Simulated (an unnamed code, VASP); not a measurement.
# Two plane-wave programs on CsCl

Contents of INCAR:

```
PREC     = Accurate       # precision mode
ENCUT    = 500            # plane-wave cutoff, eV
EDIFF    = 1E-6           # SCF threshold, eV
ISMEAR   = 0              # smearing method
SIGMA    = 0.02           # smearing width, eV
LREAL    = False          # projectors in reciprocal space
LASPH    = True           # aspherical terms in the spheres
NELM     = 120            # most SCF steps
ALGO     = Normal         # electronic algorithm
ISIF     = 2              # what is computed and relaxed
LWAVE    = False          # write WAVECAR
LCHARG   = False          # write CHGCAR
GGA      = PE             # functional
NBANDS   = 15             # bands
GGA_COMPAT= False
```

KPOINTS

```
Automatic mesh
0
Gamma
  6 6 6
```

Contents of POSCAR:

```
CsCl
1.0
    0.0967356000      3.4735662000      3.3270588000
    3.3830082000      0.0412074000      3.3825870000
    3.4968726000      3.6429588000     -0.0726570000
Cs Cl
1 1
Direct
   -0.0052535613     -0.0250398860      0.0596410256
    0.5052535613      0.5250398860      0.4403589744
```

Input for the unnamed code:

```yaml
crystal:
  lattice:
    - [0.0967356, 3.4735662, 3.3270588]
    - [3.3830082, 0.0412074, 3.382587]
    - [3.4968726, 3.6429588, -0.072657]
  atoms:
    - { symbol: Cs, position: [-0.0052535613, -0.025039886, 0.0596410256] }
    - { symbol: Cl, position: [0.5052535613, 0.525039886, 0.4403589744] }
basis:
  ecutwfc: 420
kpoints:
  mp_grid: { grid: [6, 6, 6] }
hamiltonian:
  xc: pbe
scf:
  occupations: { method: gaussian, width: 0.02 }
output:
  forces: true
  stress: true
  eigenvalues: true
```

Change from the starting cell: all atoms moved at random, cell strained at random.

Alike in both runs: task single point; functional PBE; k mesh 6 × 6 × 6; occupations gaussian, width 0.02 eV; no spin polarisation.

|  | VASP | unnamed code |
| --- | --- | --- |
| version | VASP 6.6.1 | unnamed code |
| potentials or method | VASP PAW PBE potentials, release 64 (Cs_sv, Cl) | scalar-relativistic, plane waves, PAW |
| plane-wave cutoff (eV) | 500 | 420 |
| valence electrons in the cell | 16 | 16 |

|  | VASP | unnamed code | unnamed code less VASP |
| --- | --- | --- | --- |
| gap on the k mesh at the Fermi level (eV) | 4.96 | 4.97 | +0.005 |
| least direct gap on the mesh (eV) | 5.15 | 5.16 | +0.012 |
| pressure (GPa) | 2.6 | 2.6 | -0.03 |
| traceless stress, the component that is largest in VASP (GPa) | -0.56 | -0.55 | +0.008 |
| rms of the force components (eV/Å) | 0.368 | 0.361 | -0.0071 |

Atom by atom the forces differ by 0.007 eV/Å (rms over components).

Spin-orbit coupling is off throughout.

Time and hardware:

- unnamed code: 20 s of wall time on 1 thread (processor not recorded), started by `dft run input.yaml --threads 1 --pin off --max-ram 1331MiB --backend cpu --events-out ev --progress --plain --runs-dir out`.

Each time is that of a single run on a shared host, so it is rough. A run may also have computed things that aren't shown. The unnamed code was a development build. These times show the scale of the cost.
